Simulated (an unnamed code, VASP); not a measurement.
GaN in VASP and in the unnamed code

```
CELL_PARAMETERS angstrom
3.15374 0.00000 0.00000
-1.57687 2.73122 0.00000
0.00000 0.00000 23.80000
ATOMIC_POSITIONS crystal
Ga 0.33333 0.66667 0.29412
N 0.66667 0.33333 0.29412
```

Alike in both runs: functional LDA; k mesh 12 × 12 × 1; occupations gaussian, width 0.03 eV; no spin polarisation.

The unnamed code relaxed the structure, and its values are those at the end. VASP's run is a single point on that final structure, the one shown.

```csv
,VASP,unnamed code
version,VASP 6.6.1,unnamed code
potentials or method,"VASP PAW LDA potentials, release 64 (Ga_d, N), cutoff 520 eV","scalar-relativistic, plane waves, PAW"
valence electrons in the cell,18,18
```

```csv
,VASP,unnamed code,unnamed code less VASP
gap on the k mesh at the Fermi level (eV),2.47,2.46,-0.006
least direct gap on the mesh (eV),2.68,2.67,-0.004
```

LDA's correlation is that of Perdew and Zunger in VASP and of Perdew and Wang (1992) in the unnamed code. The unnamed code's warnings: slab cell height set, structure snapped to symmetry, xc potential rough in thin density.

Time and hardware:

- unnamed code: 8.4 s of wall time on 2 threads of an AMD EPYC 9R45 (Zen 5), started by `dft run input.yaml --threads 2 --pin off --max-ram 5120MiB --backend cpu --events-out ev --progress --plain --runs-dir out`.

Each time is that of a single run on a shared host, so it is rough. The unnamed code's time covers its whole relaxation, of 7 steps. The unnamed code was a development build.
